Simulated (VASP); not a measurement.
# GaAgI3 (P-6m2) in VASP: relaxation of cell and atoms with PBE

Aim: the relaxation of cell and atoms of GaAgI3 with PBE.

Everything below comes from runs of VASP 6.6.1. Logs are shortened: lines on timing, memory, paths and dates and some standing lists are left out, and cuts for length are marked.

## 1. The cell of the first run

Symmetry: P-6m2, No. 187, hexagonal system. Conventional cell: a = 5.308 Å, b = 5.308 Å, c = 6.633 Å, α = 90.00°, β = 90.00°, γ = 120.00°. Within 4.0 Å of Ga (site symmetry -6m2) lie 9 I at 3.06 to 3.47 Å. Ag (site symmetry -6m2) has 8 I at 3.32 to 3.50 Å and 6 Ga at 4.52 Å within 4.6 Å. I (site symmetry 3m) has 5 I at 3.25 to 3.47 Å and 3 Ga at 3.47 Å and 3 Ag at 3.50 Å within 4.3 Å. I (site symmetry -6m2) has 3 Ga at 3.06 Å and 2 Ag at 3.32 Å and 6 I at 3.47 Å within 4.0 Å.

The cell was generated, and may not be a known phase.

## 2. Relaxation of cell and atoms, PBE

The input, INCAR:

```
SYSTEM = GaAgI3
ALGO = Normal ; EDIFF = 1E-7
EDIFFG = -0.08 ; ENCUT = 500
GGA = PE ; GGA_COMPAT = .FALSE.
IBRION = 2 ; ISIF = 3
ISMEAR = 0 ; LASPH = .TRUE.
LCHARG = .FALSE. ; LREAL = .FALSE.
LWAVE = .FALSE. ; NELM = 120
NELMIN = 4 ; NSW = 36
PREC = Accurate ; SIGMA = 0.15
```

The input, KPOINTS:

```
k-points
0
G
  3 3 2
  0 0 0
```

The input, POSCAR:

```
GaAgI3
1.0
    5.3080198500      0.0000000000      0.0000000000
   -2.6540099200      4.5968800300      0.0000000000
    0.0000000000      0.0000000000      6.6327090800
Ga Ag I
1 1 3
Direct
    0.0000000000      0.0000000000      0.5000000000
    0.3333333300      0.6666666700      0.0000000000
    0.6666666700      0.3333333300      0.7449470200
    0.6666666700      0.3333333300      0.2550529800
    0.3333333300      0.6666666700      0.5000000000
```

Potentials or basis: VASP PAW PBE potentials, release 64 (Ga_d, Ag, I).

Started as:

```
cat potpaw_PBE.64/Ga_d/POTCAR potpaw_PBE.64/Ag/POTCAR potpaw_PBE.64/I/POTCAR > POTCAR
mpirun -np 1 vasp_std > vasp.out
```

OUTCAR:

```text
SYSTEM = GaAgI3
   EDIFF = 1E-7
   EDIFFG = -0.08
   ENCUT = 500
   GGA = PE
   IBRION = 2
   ISIF = 3
   ISMEAR = 0
   LASPH = .TRUE.
   LREAL = .FALSE.
   NELM = 120
   NELMIN = 4
   NSW = 36
   PREC = Accurate

 ion  position               nearest neighbor table
   1  0.000  0.000  0.500-   5 3.06   5 3.06   5 3.06
   2  0.333  0.667  0.000-   5 3.32   5 3.32   3 3.50   4 3.50   3 3.50   4 3.50   3 3.50   4 3.50

   3  0.667  0.333  0.745-   4 3.25   4 3.38   5 3.47   5 3.47   5 3.47   2 3.50   2 3.50   2 3.50

   4  0.667  0.333  0.255-   3 3.25   3 3.38   5 3.47   5 3.47   5 3.47   2 3.50   2 3.50   2 3.50

   5  0.333  0.667  0.500-   1 3.06   1 3.06   1 3.06   2 3.32   2 3.32   3 3.47   4 3.47   3 3.47
                             4 3.47   3 3.47   4 3.47

  LATTYP: Found a hexagonal cell.
 ALAT       =     5.3080198500
 C/A-ratio  =     1.2495637295

  Lattice vectors:

 A1 = (   5.3080198500,   0.0000000000,   0.0000000000)
 A2 = (  -2.6540099200,   4.5968800300,   0.0000000000)
 A3 = (   0.0000000000,   0.0000000000,   6.6327090800)

Analysis of symmetry for initial positions (statically):
=====================================================================
 Subroutine PRICEL returns:
 Original cell was already a primitive cell.

 Routine SETGRP: Setting up the symmetry group for a
 hexagonal supercell.

 Subroutine GETGRP returns: Found 12 space group operations
 (whereof 12 operations were pure point group operations)
 out of a pool of 24 trial point group operations.

The static configuration has the point symmetry D_3h.

Analysis of symmetry for dynamics (positions and initial velocities):
=====================================================================
 Subroutine PRICEL returns:
 Original cell was already a primitive cell.

 Routine SETGRP: Setting up the symmetry group for a
 hexagonal supercell.

 Subroutine GETGRP returns: Found 12 space group operations
 (whereof 12 operations were pure point group operations)
 out of a pool of 24 trial point group operations.

The dynamic configuration has the point symmetry D_3h.

 Subroutine INISYM returns: Found 12 space group operations
 (whereof 12 operations are pure point group operations),
 and found     1 'primitive' translations

----------------------------------------------------------------------------------------

                                     Primitive cell

  volume of cell :     161.8403

  direct lattice vectors                    reciprocal lattice vectors
     5.308019850  0.000000000  0.000000000     0.188394171  0.108769425  0.000000000
    -2.654009920  4.596880030  0.000000000     0.000000000  0.217538851  0.000000000
     0.000000000  0.000000000  6.632709080     0.000000000  0.000000000  0.150767957

  length of vectors
     5.308019850  5.308019844  6.632709080     0.217538851  0.217538851  0.150767957

  position of ions in fractional coordinates (direct lattice)
     0.000000000  0.000000000  0.500000000
     0.333333330  0.666666670  0.000000000
     0.666666670  0.333333330  0.744947020
     0.666666670  0.333333330  0.255052980
     0.333333330  0.666666670  0.500000000

  ion indices of the primitive-cell ions
   primitive index   ion index
                 1           1
                 2           2
                 3           3
                 4           4
                 5           5

----------------------------------------------------------------------------------------

 KPOINTS: k-points

Automatic generation of k-mesh.
 Grid dimensions read from file:
 generate k-points for:    3    3    2

 Generating k-lattice:

  Cartesian coordinates                     Fractional coordinates (reciprocal lattice)
     0.062798057  0.036256475  0.000000000     0.333333333  0.000000000  0.000000000
     0.000000000  0.072512950  0.000000000     0.000000000  0.333333333  0.000000000
     0.000000000  0.000000000  0.075383979     0.000000000  0.000000000  0.500000000

  Length of vectors
     0.072512950  0.072512950  0.075383979

  Shift w.r.t. Gamma in fractional coordinates (k-lattice)
     0.000000000  0.000000000  0.000000000

 Subroutine IBZKPT returns following result:
 ===========================================

 Found      6 irreducible k-points:

 Following reciprocal coordinates:
            Coordinates               Weight
  0.000000  0.000000  0.000000      1.000000
  0.333333  0.000000  0.000000      6.000000
  0.333333  0.333333  0.000000      2.000000
  0.000000  0.000000  0.500000      1.000000
  0.333333  0.000000  0.500000      6.000000
  0.333333  0.333333  0.500000      2.000000
   k-points           NKPTS =      6   k-points in BZ     NKDIM =      6   number of bands    NBANDS=     27
   number of dos      NEDOS =    301   number of ions     NIONS =      5
   total plane-waves  NPLWV =  76800
   dimension x,y,z NGX =    40 NGY =   40 NGZ =   48
   dimension x,y,z NGXF=    80 NGYF=   80 NGZF=   96
   ions per type =               1   1   3
   NGX,Y,Z   is equivalent  to a cutoff of  12.53, 12.53, 12.03 a.u.
   NGXF,Y,Z  is equivalent  to a cutoff of  25.06, 25.06, 24.06 a.u.
 SYSTEM =  GaAgI3
   PREC   = accura    normal or accurate (medium, high low for compatibility)
   ISTART =      0    job   : 0-new  1-cont  2-samecut
   ICHARG =      2    charge: 1-file 2-atom 10-const
   ISPIN  =      1    spin polarized calculation?
   LNONCOLLINEAR =      F non collinear calculations
   LSORBIT =      F    spin-orbit coupling
   LASPH  =      T    aspherical Exc in radial PAW
   ENCUT  =  500.0 eV  36.75 Ry    6.06 a.u.   9.68  9.68 12.09*2*pi/ulx,y,z
   NELM   =    120;   NELMIN=  4; NELMDL= -5     # of ELM steps
   EDIFF  = 0.1E-06   stopping-criterion for ELM
   LREAL  =      F    real-space projection
   EDIFFG = -.8E-01   stopping-criterion for IOM
   NSW    =     36    number of steps for IOM
   IBRION =      2    ionic relax: 0-MD 1-quasi-New 2-CG
   NFREE  =      1    steps in history (QN), initial steepest desc. (CG)
   ISIF   =      3    stress and relaxation
   ISYM   =      2    0-nonsym 1-usesym 2-fastsym
   POTIM  = 0.5000    time-step for ionic-motion
   TEBEG  =    0.0;   TEEND  =   0.0 temperature during run
   PSTRESS=    0.0 pullay stress
   NELECT =      45.0000    total number of electrons
   NUPDOWN=      -1.0000    fix difference up-down
   EMIN   =  10.00;   EMAX   =-10.00  energy-range for DOS
   EFERMI =   0.00;   METHOD = LEGACY
   ISMEAR =     0;   SIGMA  =   0.15  broadening in eV -4-tet -1-fermi 0-gaus
   EFERMI_NEDOS =   21; number of points for ismear=-14 and -15
   IALGO  =     38    algorithm
   IMIX   =      4    mixing-type and parameters
     AMIX     =   0.40;   BMIX     =  1.00
     AMIX_MAG =   1.60;   BMIX_MAG =  1.00
  volume/ion in A,a.u.               =      32.37       218.43
  Fermi-wavevector in a.u.,A,eV,Ry     =   1.068522  2.019214 15.534304  1.141739
  Thomas-Fermi vector in A             =   2.204173
   LORBIT       =      0    0 simple, 1 ext, 2 COOP (PROOUT), +10 PAW based schemes
   GGA     = PE    functional components
   LHFCALC =     F    Hartree Fock is set to
   AEXX    =    0.0000 exact exchange contribution
   IVDW    =     0    specifies the selected vdW correction
   LEPSILON=     F    determine dielectric tensor
   LRPA    =     F    only Hartree local field effects (RPA)
 conjugate gradient relaxation of ions
 non-spin polarized calculation
 Gauss-broadening in eV      SIGMA  =   0.15
  energy-cutoff  :      500.00
  volume of cell :      161.84
 maximum number of plane-waves:      4153
 NGX is ok and might be reduce to    40
   NGX = 19   NGY = 19   NGZ = 25

--------------------------------------- Ionic step        1  -------------------------------------------

 number of electron      45.0000000 magnetization

 Free energy of the ion-electron system (eV)
  ---------------------------------------------------
  ext. energy  EPLUGINS =         0.00000000
  ---------------------------------------------------
  free energy    TOTEN  =        -9.21318226 eV

  energy without entropy =       -9.20350402  energy(sigma->0) =       -9.20834314

------------------------ aborting loop because EDIFF is reached ----------------------------------------

  FORCE on cell =-STRESS in cart. coord.  units (eV):
  Direction    XX          YY          ZZ          XY          YZ          ZX
  --------------------------------------------------------------------------------------
  -------------------------------------------------------------------------------------
  Total        5.5660750      5.5660750     -1.6774487      0.0000000      0.0000000      0.0000000
  in kB       55.1027126     55.1027125    -16.6063116      0.0000001      0.0000000      0.0000000
  external PRESSURE =      31.1997045 kB  Pullay stress =       0.0000000 kB

 VOLUME and BASIS-vectors are now :
 -----------------------------------------------------------------------------
  energy-cutoff  :      500.00
  volume of cell :      161.84
      direct lattice vectors                 reciprocal lattice vectors
     5.308019850  0.000000000  0.000000000     0.188394171  0.108769425  0.000000000
    -2.654009920  4.596880030  0.000000000     0.000000000  0.217538851  0.000000000
     0.000000000  0.000000000  6.632709080     0.000000000  0.000000000  0.150767957

 POSITION                                       TOTAL-FORCE (eV/Angst)
 -----------------------------------------------------------------------------------
      0.00000      0.00000      3.31635        -0.000000      0.000000      0.000000
     -0.00000      3.06459      0.00000         0.000000      0.000000      0.000000
      2.65401      1.53229      4.94102         0.000000      0.000000      1.139378
      2.65401      1.53229      1.69169         0.000000     -0.000000     -1.139378
     -0.00000      3.06459      3.31635        -0.000000      0.000000      0.000000
 -----------------------------------------------------------------------------------
    total drift:                               -0.000002      0.000001      0.000000

  FREE ENERGIE OF THE ION-ELECTRON SYSTEM (eV)
  ---------------------------------------------------
  free  energy   TOTEN  =        -9.2131822592 eV
[... 260 lines left out ...]
 POSITION                                       TOTAL-FORCE (eV/Angst)
 -----------------------------------------------------------------------------------
      0.00000      0.00000      3.06201        -0.000000      0.000000      0.000000
     -0.00000      3.46777      0.00000         0.000000     -0.000000      0.000000
      3.00318      1.73389      4.60752        -0.000000      0.000000      0.010071
      3.00318      1.73389      1.51651        -0.000000      0.000000     -0.010071
     -0.00000      3.46777      3.06201        -0.000000      0.000000      0.000000
 -----------------------------------------------------------------------------------
    total drift:                               -0.000003      0.000002      0.000000

  FREE ENERGIE OF THE ION-ELECTRON SYSTEM (eV)
  ---------------------------------------------------
  free  energy   TOTEN  =       -10.0549992660 eV

  energy  without entropy=      -10.0545578489  energy(sigma->0) =      -10.05477856

--------------------------------------- Ionic step        9  -------------------------------------------

 number of electron      44.9999982 magnetization

 Free energy of the ion-electron system (eV)
  ---------------------------------------------------
  ext. energy  EPLUGINS =         0.00000000
  ---------------------------------------------------
  free energy    TOTEN  =       -10.05585507 eV

  energy without entropy =      -10.05539659  energy(sigma->0) =      -10.05562583

 E-fermi :   2.7781     XC(G=0):  -8.0893

 val. band max:        2.4904616417   @ k =   0.3333   0.3333   0.5000
 cond. band min:       3.0404893939   @ k =   0.0000   0.0000   0.0000
 fundamental gap:      0.5500277522
 Fermi energy:         2.7781243186

 k-point     1 :       0.0000    0.0000    0.0000
  band No.  band energies     occupation
      1     -12.0826      2.00000
      2     -12.0685      2.00000
      3     -12.0685      2.00000
      4     -12.0369      2.00000
      5     -12.0369      2.00000
      6     -10.3836      2.00000
[... 19 lines left out ...]
     26       5.5128      0.00000
     27       5.5128      0.00000
[... 161 lines left out ...]
 VOLUME and BASIS-vectors are now :
 -----------------------------------------------------------------------------
  energy-cutoff  :      500.00
  volume of cell :      192.68
      direct lattice vectors                 reciprocal lattice vectors
     6.011558217  0.000000001  0.000000000     0.166346222  0.096040036 -0.000000000
    -3.005779102  5.206162126  0.000000000    -0.000000000  0.192080073 -0.000000000
     0.000000000  0.000000000  6.156475494    -0.000000000 -0.000000000  0.162430599

 POSITION                                       TOTAL-FORCE (eV/Angst)
 -----------------------------------------------------------------------------------
      6.01156      0.00000      3.07824         0.000000      0.000000      0.000000
     -0.00000      3.47077      0.00000         0.000000      0.000000      0.000000
      3.00578      1.73539      4.63404         0.000000      0.000000     -0.010061
      3.00578      1.73539      1.52244         0.000000     -0.000000      0.010061
     -0.00000      3.47077      3.07824        -0.000000     -0.000000      0.000000
 -----------------------------------------------------------------------------------
    total drift:                               -0.000003      0.000002     -0.000000

  FREE ENERGIE OF THE ION-ELECTRON SYSTEM (eV)
  ---------------------------------------------------
  free  energy   TOTEN  =       -10.0558550692 eV

  energy  without entropy=      -10.0553965866  energy(sigma->0) =      -10.05562583

 reached required accuracy - stopping structural energy minimisation
```

Wall time 4 min (1 thread of Intel Xeon (Emerald Rapids), shared host); peak memory 0.29 GiB.

Results:

```
Free energy                           : -10.0559 eV
Relaxed volume                        : 38.54 Å³/atom
Relaxed cell                          : a = 6.012 Å, b = 6.012 Å, c = 6.156 Å, α = 90.00°, β = 90.00°, γ = 120.00°
Space group after relaxing (to 0.1 Å) : P-6m2 (No. 187)
Energy gained by relaxing             : 168.5 meV/atom
Ionic steps                           : 9
Pressure after relaxing               : 0.0 GPa
Largest force after relaxing          : 0.010 eV/Å
Band gap on the k mesh                : zero (an odd number of electrons rules out a gap without spin polarisation)
```

Forces in eV/Å, atoms in the order of the input:
```
Ga   0.000  0.000  0.000
Ag   0.000  0.000  0.000
I    0.000  0.000 -0.010
I    0.000  0.000  0.010
I    0.000  0.000  0.000
```

Step by step:
```tsv
step	energy change (eV)	largest force (eV/Å)	pressure (GPa)	volume (Å³)
1	0.0000	1.1394	3.12	161.84
2	-0.5515	0.4132	0.65	176.78
3	-0.6760	1.2465	-0.86	203.42
4	-0.7417	0.5325	-0.63	193.57
5	-0.8184	0.5566	0.00	190.94
6	-0.8251	0.5299	0.32	189.92
7	-0.8400	0.1878	0.14	191.81
8	-0.8418	0.0101	0.17	191.33
9	-0.8427	0.0101	-0.04	192.68
```

Final structure:
```yaml
crystal:
  lattice:
    - [6.01156, 0.00000, 0.00000]
    - [-3.00578, 5.20616, 0.00000]
    - [0.00000, 0.00000, 6.15648]
  atoms:
    - { symbol: Ga, position: [0.00000, 0.00000, 0.50000] }
    - { symbol: Ag, position: [0.33333, 0.66667, 0.00000] }
    - { symbol: I, position: [0.66667, 0.33333, 0.75271] }
    - { symbol: I, position: [0.66667, 0.33333, 0.24729] }
    - { symbol: I, position: [0.33333, 0.66667, 0.50000] }
```

Levels at points of the mesh, in eV from the Fermi level:
```tsv
k point	band 19	band 20	band 21	band 22	band 23	band 24	band 25	band 26
(0.00, 0.00, 0.00)	-1.85	-1.85	-1.00	-1.00	0.26	2.33	2.57	2.73
(0.00, 0.00, 0.50)	-1.93	-1.89	-1.60	-1.58	-1.58	1.86	3.18	3.39
```

Caveat: the k points lie up to 0.51 Å⁻¹ apart in the final cell, too coarse for converged energies and pressures of a metal; the volume moved by over 15 % at a fixed basis, so the end points are rough; spin-orbit coupling is left out, which moves the levels of the heavy elements; an odd number of electrons without spin polarisation forces a metal; a magnetic or distorted state may lie lower.

The gap in the log of VASP goes by the Fermi energy; the results here count the filled bands.